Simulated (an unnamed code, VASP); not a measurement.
One calculation of ZnS7, two programs

The input INCAR:

```
  PREC = Accurate
  ENCUT = 600
  EDIFF = 1E-6
  ISMEAR = 0
  SIGMA = 0.2
  LREAL = False
  LASPH = True
  NELM = 80
  ALGO = Normal
  ISIF = 3
  LWAVE = False
  LCHARG = False
  GGA = PE
  IBRION = 2
  NSW = 36
  EDIFFG = -0.08
```

File KPOINTS:

```
Automatic mesh
0
Gamma
  3 3 3
```

The input POSCAR:

```
ZnS7
1.0
    4.5400000000      2.6211702200      2.4000000000
   -4.5400000000      2.6211702200      2.4000000000
    0.0000000000     -5.2423404400      2.4000000000
Zn S
1 7
Direct
    0.7250000000      0.7250000000      0.7250000000
    0.8193000000      0.8193000000      0.1724000000
    0.1807000000      0.8276000000      0.1807000000
    0.1724000000      0.8193000000      0.8193000000
    0.1807000000      0.1807000000      0.8276000000
    0.8193000000      0.1724000000      0.8193000000
    0.8276000000      0.1807000000      0.1807000000
    0.4200000000      0.4200000000      0.4200000000
```

Input for the unnamed code:

```yaml
crystal:
  lattice:
    - [4.54, 2.62117022, 2.4]
    - [-4.54, 2.62117022, 2.4]
    - [0.0, -5.24234044, 2.4]
  atoms:
    - { symbol: Zn, position: [0.725, 0.725, 0.725] }
    - { symbol: S, position: [0.8193, 0.8193, 0.1724] }
    - { symbol: S, position: [0.1807, 0.8276, 0.1807] }
    - { symbol: S, position: [0.1724, 0.8193, 0.8193] }
    - { symbol: S, position: [0.1807, 0.1807, 0.8276] }
    - { symbol: S, position: [0.8193, 0.1724, 0.8193] }
    - { symbol: S, position: [0.8276, 0.1807, 0.1807] }
    - { symbol: S, position: [0.42, 0.42, 0.42] }
basis:
  ecutwfc: 420
kpoints:
  mp_grid: { grid: [3, 3, 3] }
hamiltonian:
  xc: pbe
scf:
  occupations: { method: gaussian, width: 0.2 }
  lower_state_search: "off"
output:
  forces: true
  stress: true
  eigenvalues: true
relax:
  adjacent_minimum: "off"
  f_tol: 0.08
  max_steps: 16
  cell: { stress_tol: 0.8 }
```

Alike in both runs: task relaxation of cell and atoms; functional PBE; k mesh 3 × 3 × 3; occupations gaussian, width 0.2 eV; no spin polarisation.

|  | VASP | unnamed code |
| --- | --- | --- |
| version | VASP 6.6.1 | unnamed code |
| potentials or method | VASP PAW PBE potentials, release 64 (Zn, S), cutoff 600 eV | scalar-relativistic, plane waves, PAW |
| valence electrons in the cell | 54 | 54 |

The unnamed code gave:

```
gap on the k mesh at the Fermi level, each at its own relaxed structure (eV) : 0.97
relaxed volume (Å³/atom)                                                     : 26.02
relaxed cell length with the largest relative difference (Å)                 : 6.032
```

Question: Estimate VASP's values.

Answer: gap on the k mesh at the Fermi level, each at its own relaxed structure (eV): 1.04; relaxed volume (Å³/atom): 26.89; relaxed cell length with the largest relative difference (Å): 6.089.

Noted on VASP's run: the volume moved by over 15 %.

How long it took:

- unnamed code: 25 s of wall time on 1 thread of an Arm Neoverse V2, started by `dft run input.yaml --threads 1 --pin off --max-ram 2560MiB --backend cpu --events-out ev --progress --plain --runs-dir out`.

Each run was timed once on a shared host, so it is rough. The unnamed code's time covers its whole relaxation, of 6 steps. The unnamed code was a development build.
